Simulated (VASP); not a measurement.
# GaP in VASP: a series of runs

The runs below take GaP through single point, with PBE+D3(BJ).

All numbers are computed with VASP 6.6.1; they aren't measurements. Logs are shortened: lines on timing, memory, paths and dates and some standing lists are left out, and cuts for length are marked.

### Step 1. The cell of the first run

The cell holds a slab with vacuum, 4 atoms: a = 3.881 Å, b = 3.881 Å, c = 18.294 Å, α = 90.00°, β = 90.00°, γ = 120.00°.

### Step 2. Single point, PBE+D3(BJ)

Input file INCAR:

```
PREC = Accurate
ENCUT = 400
EDIFF = 1E-6
ISMEAR = 0
SIGMA = 0.05
LREAL = False
LASPH = True
NELM = 120
ALGO = Normal
ISIF = 2
LWAVE = False
LCHARG = True
LDIPOL = True
IDIPOL = 3
DIPOL = 0.5 0.5 0.360
GGA = PE
IVDW = 12
LELF = True
LVHAR = True
LVACPOTAV = True
NBANDS = 26
GGA_COMPAT = False
NELMDL = -8
```

Input file KPOINTS:

```
Automatic mesh
0
Gamma
  9 9 1
```

Input file POSCAR:

```
GaP
1.0
    3.8812078748      0.0000000000      0.0000000000
   -1.9406039374      3.3612246170      0.0000000000
    0.0000000000      0.0000000000     18.2936109799
Ga P
2 2
Direct
    0.3333333333      0.6666666667      0.2676784532
    0.6666666667      0.3333333333      0.4730400679
    0.6666666667      0.3333333333      0.2459875202
    0.3333333333      0.6666666667      0.4513491349
```

Potentials or basis: VASP PAW PBE potentials, release 64 (Ga_d, P).

The run is started by

```sh
$ cat potpaw_PBE.64/Ga_d/POTCAR potpaw_PBE.64/P/POTCAR > POTCAR
$ mpirun -np 1 vasp_std > vasp.out
```

OUTCAR:

```text
PREC = Accurate
   ENCUT = 400
   EDIFF = 1E-6
   ISMEAR = 0
   LREAL = False
   LASPH = True
   NELM = 120
   ISIF = 2
   GGA = PE
   IVDW = 12
   NELMDL = -8
 IVDW          = 12

 ion  position               nearest neighbor table
   1  0.333  0.667  0.268-   3 2.28   3 2.28   3 2.28
   2  0.667  0.333  0.473-   4 2.28   4 2.28   4 2.28
   3  0.667  0.333  0.246-   1 2.28   1 2.28   1 2.28
   4  0.333  0.667  0.451-   2 2.28   2 2.28   2 2.28

  LATTYP: Found a hexagonal cell.
 ALAT       =     3.8812078748
 C/A-ratio  =     4.7133808778

  Lattice vectors:

 A1 = (   3.8812078748,   0.0000000000,   0.0000000000)
 A2 = (  -1.9406039374,   3.3612246170,   0.0000000000)
 A3 = (   0.0000000000,   0.0000000000,  18.2936109799)

Analysis of symmetry for initial positions (statically):
=====================================================================
 Subroutine PRICEL returns:
 Original cell was already a primitive cell.

 Routine SETGRP: Setting up the symmetry group for a
 hexagonal supercell.

 Subroutine GETGRP returns: Found  6 space group operations
 (whereof  6 operations were pure point group operations)
 out of a pool of 24 trial point group operations.

The static configuration has the point symmetry C_3v.

Analysis of symmetry for dynamics (positions and initial velocities):
=====================================================================
 Subroutine PRICEL returns:
 Original cell was already a primitive cell.

 Routine SETGRP: Setting up the symmetry group for a
 hexagonal supercell.

 Subroutine GETGRP returns: Found  6 space group operations
 (whereof  6 operations were pure point group operations)
 out of a pool of 24 trial point group operations.

The dynamic configuration has the point symmetry C_3v.

 Subroutine INISYM returns: Found  6 space group operations
 (whereof  6 operations are pure point group operations),
 and found     1 'primitive' translations

----------------------------------------------------------------------------------------

                                     Primitive cell

  volume of cell :     238.6513

  direct lattice vectors                    reciprocal lattice vectors
     3.881207875  0.000000000  0.000000000     0.257651750  0.148755307  0.000000000
    -1.940603937  3.361224617  0.000000000     0.000000000  0.297510614  0.000000000
     0.000000000  0.000000000 18.293610980     0.000000000  0.000000000  0.054663893

  length of vectors
     3.881207875  3.881207875 18.293610980     0.297510614  0.297510614  0.054663893

  position of ions in fractional coordinates (direct lattice)
     0.333333333  0.666666667  0.267678453
     0.666666667  0.333333333  0.473040068
     0.666666667  0.333333333  0.245987520
     0.333333333  0.666666667  0.451349135

  ion indices of the primitive-cell ions
   primitive index   ion index
                 1           1
                 2           2
                 3           3
                 4           4

----------------------------------------------------------------------------------------

 KPOINTS: Automatic mesh

Automatic generation of k-mesh.
 Grid dimensions read from file:
 generate k-points for:    9    9    1

 Generating k-lattice:

  Cartesian coordinates                     Fractional coordinates (reciprocal lattice)
     0.028627972  0.016528367  0.000000000     0.111111111  0.000000000  0.000000000
     0.000000000  0.033056735  0.000000000     0.000000000  0.111111111  0.000000000
     0.000000000  0.000000000  0.054663893     0.000000000  0.000000000  1.000000000

  Length of vectors
     0.033056735  0.033056735  0.054663893

  Shift w.r.t. Gamma in fractional coordinates (k-lattice)
     0.000000000  0.000000000  0.000000000

 Subroutine IBZKPT returns following result:
 ===========================================

 Found     12 irreducible k-points:

 Following reciprocal coordinates:
            Coordinates               Weight
  0.000000  0.000000  0.000000      1.000000
  0.111111 -0.000000  0.000000      6.000000
  0.222222 -0.000000  0.000000      6.000000
  0.333333 -0.000000  0.000000      6.000000
  0.444444 -0.000000  0.000000      6.000000
  0.111111  0.111111  0.000000      6.000000
  0.222222  0.111111  0.000000     12.000000
  0.333333  0.111111  0.000000     12.000000
  0.444444  0.111111  0.000000      6.000000
  0.222222  0.222222  0.000000      6.000000
  0.333333  0.222222  0.000000     12.000000
  0.333333  0.333333  0.000000      2.000000
   k-points           NKPTS =     12   k-points in BZ     NKDIM =     12   number of bands    NBANDS=     26
   number of dos      NEDOS =    301   number of ions     NIONS =      4
   total plane-waves  NPLWV =  94080
   dimension x,y,z NGX =    28 NGY =   28 NGZ =  120
   dimension x,y,z NGXF=    56 NGYF=   56 NGZF=  240
   ions per type =               2   2
   NGX,Y,Z   is equivalent  to a cutoff of  11.99, 11.99, 10.91 a.u.
   NGXF,Y,Z  is equivalent  to a cutoff of  23.99, 23.99, 21.81 a.u.
 SYSTEM =  unknown system
   PREC   = accura    normal or accurate (medium, high low for compatibility)
   ISTART =      0    job   : 0-new  1-cont  2-samecut
   ICHARG =      2    charge: 1-file 2-atom 10-const
   ISPIN  =      1    spin polarized calculation?
   LNONCOLLINEAR =      F non collinear calculations
   LSORBIT =      F    spin-orbit coupling
   LASPH  =      T    aspherical Exc in radial PAW
   ENCUT  =  400.0 eV  29.40 Ry    5.42 a.u.   6.33  6.33 29.83*2*pi/ulx,y,z
   NELM   =    120;   NELMIN=  2; NELMDL= -8     # of ELM steps
   EDIFF  = 0.1E-05   stopping-criterion for ELM
   LREAL  =      F    real-space projection
   EDIFFG = 0.1E-04   stopping-criterion for IOM
   NSW    =      0    number of steps for IOM
   IBRION =     -1    ionic relax: 0-MD 1-quasi-New 2-CG
   NFREE  =      0    steps in history (QN), initial steepest desc. (CG)
   ISIF   =      2    stress and relaxation
   ISYM   =      2    0-nonsym 1-usesym 2-fastsym
   POTIM  = 0.5000    time-step for ionic-motion
   TEBEG  =    0.0;   TEEND  =   0.0 temperature during run
   PSTRESS=    0.0 pullay stress
   NELECT =      36.0000    total number of electrons
   NUPDOWN=      -1.0000    fix difference up-down
   EMIN   =  10.00;   EMAX   =-10.00  energy-range for DOS
   EFERMI =   0.00;   METHOD = LEGACY
   ISMEAR =     0;   SIGMA  =   0.05  broadening in eV -4-tet -1-fermi 0-gaus
   EFERMI_NEDOS =   21; number of points for ismear=-14 and -15
   IALGO  =     38    algorithm
   IMIX   =      4    mixing-type and parameters
     AMIX     =   0.40;   BMIX     =  1.00
     AMIX_MAG =   1.60;   BMIX_MAG =  1.00
  volume/ion in A,a.u.               =      59.66       402.62
  Fermi-wavevector in a.u.,A,eV,Ry     =   0.871474  1.646847 10.333172  0.759467
  Thomas-Fermi vector in A             =   1.990587
   LORBIT       =      0    0 simple, 1 ext, 2 COOP (PROOUT), +10 PAW based schemes
   GGA     = PE    functional components
   LHFCALC =     F    Hartree Fock is set to
   AEXX    =    0.0000 exact exchange contribution
   IVDW    =    12    specifies the selected vdW correction
   LEPSILON=     F    determine dielectric tensor
   LRPA    =     F    only Hartree local field effects (RPA)
 non-spin polarized calculation
 Gauss-broadening in eV      SIGMA  =   0.05
  energy-cutoff  :      400.00
  volume of cell :      238.65
 maximum number of plane-waves:      4367
 NGX is ok and might be reduce to    28
   NGX = 13   NGY = 13   NGZ = 59

 number of electron      35.9999988 magnetization

 dipolmoment           0.000000      0.000000     -0.141154 electrons x Angstroem

 Free energy of the ion-electron system (eV)
  ---------------------------------------------------
  ext. energy  EPLUGINS =         0.00000000
  ---------------------------------------------------
  free energy    TOTEN  =       -16.58112637 eV

  energy without entropy =      -16.58112637  energy(sigma->0) =      -16.58112637

 E-fermi :  -1.4385     XC(G=0):  -4.1997

 val. band max:       -1.7251367884   @ k =   0.3333   0.3333   0.0000
 cond. band min:      -0.8370077724   @ k =   0.0000   0.0000   0.0000
 fundamental gap:      0.8881290159
 Fermi energy:        -1.4385154245

 k-point     1 :       0.0000    0.0000    0.0000
  band No.  band energies     occupation
      1     -17.2033      2.00000
      2     -17.0697      2.00000
      3     -17.0697      2.00000
      4     -17.0092      2.00000
      5     -17.0092      2.00000
      6     -16.0737      2.00000
[... 18 lines left out ...]
     25       3.3335      0.00000
     26       3.3335      0.00000

 k-point     2 :       0.1111   -0.0000    0.0000
  band No.  band energies     occupation
      1     -17.1967      2.00000
      2     -17.0732      2.00000
      3     -17.0657      2.00000
      4     -17.0111      2.00000
      5     -17.0071      2.00000
      6     -16.0672      2.00000
[... 18 lines left out ...]
     25       3.2738      0.00000
     26       3.5475      0.00000

 k-point     3 :       0.2222   -0.0000    0.0000
  band No.  band energies     occupation
      1     -17.1825      2.00000
      2     -17.0803      2.00000
      3     -17.0575      2.00000
      4     -17.0160      2.00000
      5     -16.9999      2.00000
      6     -16.0536      2.00000
[... 18 lines left out ...]
     25       3.9461      0.00000
     26       4.1445      0.00000

 k-point     4 :       0.3333   -0.0000    0.0000
  band No.  band energies     occupation
      1     -17.1723      2.00000
      2     -17.0843      2.00000
      3     -17.0514      2.00000
      4     -17.0211      2.00000
      5     -16.9882      2.00000
      6     -16.0444      2.00000
[... 18 lines left out ...]
     25       4.9385      0.00000
     26       5.3416      0.00000
[... 148 lines left out ...]
      1     -17.1590      2.00000
      2     -17.0905      2.00000
      3     -17.0519      2.00000
      4     -17.0206      2.00000
      5     -16.9880      2.00000
      6     -16.0314      2.00000
[... 18 lines left out ...]
     25       3.9213      0.00000
     26       4.4938      0.00000

 k-point    11 :       0.3333    0.2222    0.0000
  band No.  band energies     occupation
      1     -17.1500      2.00000
      2     -17.0928      2.00000
      3     -17.0523      2.00000
      4     -17.0211      2.00000
      5     -16.9855      2.00000
      6     -16.0230      2.00000
[... 18 lines left out ...]
     25       4.9036      0.00000
     26       5.3739      0.00000

 k-point    12 :       0.3333    0.3333    0.0000
  band No.  band energies     occupation
      1     -17.1409      2.00000
      2     -17.0972      2.00000
      3     -17.0533      2.00000
      4     -17.0200      2.00000
      5     -16.9876      2.00000
      6     -16.0143      2.00000
[... 18 lines left out ...]
     25       5.4298      0.00000
     26       5.5806      0.00000

------------------------ aborting loop because EDIFF is reached ----------------------------------------

 Edisp (eV)   -0.74639

 E8    (eV) :    -0.3272

  FORCE on cell =-STRESS in cart. coord.  units (eV):
  Direction    XX          YY          ZZ          XY          YZ          ZX
  --------------------------------------------------------------------------------------
  -------------------------------------------------------------------------------------
  Total      -0.03143    -0.03143    -0.73806     0.00000     0.00000     0.00000
  in kB      -0.21099    -0.21099    -4.95492     0.00000     0.00000     0.00000
  external pressure =       -1.79 kB  Pullay stress =        0.00 kB

 VOLUME and BASIS-vectors are now :
 -----------------------------------------------------------------------------
  energy-cutoff  :      400.00
  volume of cell :      238.65
      direct lattice vectors                 reciprocal lattice vectors
     3.881207875  0.000000000  0.000000000     0.257651750  0.148755307  0.000000000
    -1.940603937  3.361224617  0.000000000     0.000000000  0.297510614  0.000000000
     0.000000000  0.000000000 18.293610980     0.000000000  0.000000000  0.054663893

 POSITION                                       TOTAL-FORCE (eV/Angst)
 -----------------------------------------------------------------------------------
     -0.00000      2.24082      4.89681        -0.000000      0.000000      0.224439
      1.94060      1.12041      8.65361         0.000000      0.000000     -0.090931
      1.94060      1.12041      4.50000        -0.000000     -0.000000     -0.044708
     -0.00000      2.24082      8.25681        -0.000000     -0.000000     -0.088800
 -----------------------------------------------------------------------------------
    total drift:                               -0.000001     -0.000001     -0.000890

  FREE ENERGIE OF THE ION-ELECTRON SYSTEM (eV)
  ---------------------------------------------------
  free  energy   TOTEN  =       -17.3275191664 eV

  energy  without entropy=      -17.3275191664  energy(sigma->0) =      -17.32751917

 vacuum level on the upper side and lower side of the slab         2.282         4.240
```

It took 2.1 min on 1 thread of Intel Xeon 8259CL, shared host; peak memory 0.31 GiB.

Results:

```yaml
Free_energy: -17.3275 eV
Largest_force: 0.224 eV/Å
Band_gap_on_the_k_mesh: 0.89 eV (least direct gap 1.13 eV)
Dispersion_energy_per_atom: -0.187 eV
```

Forces in eV/Å, atoms in the order of the input:
```
Ga   0.000  0.000  0.224
Ga   0.000  0.000 -0.091
P    0.000  0.000 -0.045
P    0.000  0.000 -0.089
```

### Step 3. Single point, PBE+D3(BJ)

Input file INCAR:

```
  ALGO = Normal
  DIPOL = 0.5 0.5 0.374
  EDIFF = 1E-6
  ENCUT = 400
  GGA = PE
  GGA_COMPAT = False
  IDIPOL = 3
  ISIF = 2
  ISMEAR = 0
  IVDW = 12
  LASPH = True
  LCHARG = False
  LDIPOL = True
  LREAL = False
  LWAVE = False
  NBANDS = 26
  NELM = 120
  NELMDL = -8
  PREC = Accurate
  SIGMA = 0.05
```

Input file KPOINTS:

```
k-points
0
Gamma
  9 9 1
```

Input file POSCAR:

```
GaP
1.0
    3.8812078748      0.0000000000      0.0000000000
   -1.9406039374      3.3612246170      0.0000000000
    0.0000000000      0.0000000000     18.2936109799
Ga P
2 2
Direct
    0.3333333333      0.6666666667      0.2676784532
    0.6666666667      0.3333333333      0.5014652924
    0.6666666667      0.3333333333      0.2459875202
    0.3333333333      0.6666666667      0.4797743595
```

Potentials or basis: VASP PAW PBE potentials, release 64 (Ga_d, P).

The run is started by

```sh
$ cat potpaw_PBE.64/Ga_d/POTCAR potpaw_PBE.64/P/POTCAR > POTCAR
$ mpirun -np 1 vasp_std > vasp.out
```

Wall time 1.7 min (1 thread of Intel Xeon 8259CL, shared host); peak memory 0.31 GiB.

The run converged. Its results:

| Property | Result |
| --- | --- |
| Free energy | -17.2395 eV |
| Largest force | 0.133 eV/Å |
| Band gap on the k mesh | 0.85 eV (least direct gap 1.21 eV) |
| Dispersion energy per atom | -0.171 eV |

Forces on the atoms (eV/Å):
```
Ga   0.000  0.000  0.133
Ga   0.000  0.000 -0.072
P    0.000  0.000  0.019
P    0.000  0.000 -0.080
```

Levels at points of the mesh, in eV from the valence-band top:
```
           k point  band 16  band 17  band 18  band 19  band 20  band 21
(0.00, 0.00, 0.00)    -1.37    -0.36    -0.36     0.85     1.81     2.88
```

[end of part 1 of 2]
